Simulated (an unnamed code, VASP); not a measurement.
## CsCl in VASP and in the unnamed code

```
Cs Cl
1.0
     0.03510    3.52755    3.52755
     3.52755    0.03510    3.52755
     3.52755    3.52755    0.03510
Cs Cl
1 1
Direct
  0.00000 0.00000 0.00000
  0.50000 0.50000 0.50000
```

Change from the starting cell: equal xy, yz and zx shear strains of +1 %, PAW files.

Alike in both runs: task electric field gradients; functional LDA; k mesh 6 × 6 × 6; occupations fermi-dirac, width 0.02 eV; no spin polarisation.

|  | VASP | unnamed code |
| --- | --- | --- |
| version | VASP 6.6.1 | unnamed code |
| potentials or method | VASP PAW LDA potentials, release 64 (Cs_sv, Cl) | PAW with the unnamed code's default frozen-core files, scalar-relativistic |
| plane-wave cutoff (eV) | 400 | 420 |
| valence electrons in the cell | 16 | 16 |

```csv
,VASP,unnamed code,unnamed code less VASP
gap on the k mesh at the Fermi level (eV),4.47,4.47,-0.002
pressure (GPa),-1.7,-1.7,-0.02
size of Vzz on the site where it differs most (V/Å²),4.6,4.8,+0.15
```

LDA's correlation is that of Perdew and Zunger in VASP and of Perdew and Wang (1992) in the unnamed code.

Spin-orbit coupling is off throughout.

Run times:

- unnamed code: 4.2 s of wall time on 1 thread of an Arm Neoverse V2, started by `dft run input.yaml --threads 1 --pin off --max-ram 3072MiB --backend cpu --events-out ev --progress --plain --runs-dir out`.

Each time is that of a single run on a host shared with other jobs, which can slow it. A time includes anything else that the run computed. The unnamed code was a development build.
